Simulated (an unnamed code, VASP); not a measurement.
# Two plane-wave programs on Pb

```
CELL_PARAMETERS angstrom
-1.99777 1.99777 1.99777
1.99777 -1.99777 1.99777
1.99777 1.99777 -1.99777
ATOMIC_POSITIONS crystal
Pb 0.00000 0.00000 0.00000
```

Alike in both runs: task single point; functional r2SCAN; k mesh 16 × 16 × 16; occupations gaussian, width 0.1 eV; no spin polarisation.

|  | VASP | unnamed code |
| --- | --- | --- |
| version | VASP 6.6.1 | unnamed code |
| potentials or method | VASP PAW PBE potentials, release 64 (Pb_d) | scalar-relativistic, plane waves, PAW |
| plane-wave cutoff (eV) | 520 | 500 |
| valence electrons in the cell | 14 | 14 |

```tsv
	VASP	unnamed code	unnamed code less VASP
gap on the k mesh at the Fermi level (eV)	none	none	-
pressure (GPa)	-1.2	-1.2	+0.02
```

VASP's potentials were made for PBE, not for r2SCAN. A gap of «none» marks a metal or a gap that the smearing closes. The functional is the same, so the differences come from potentials, cutoffs and numerics.

Spin-orbit coupling is off throughout.
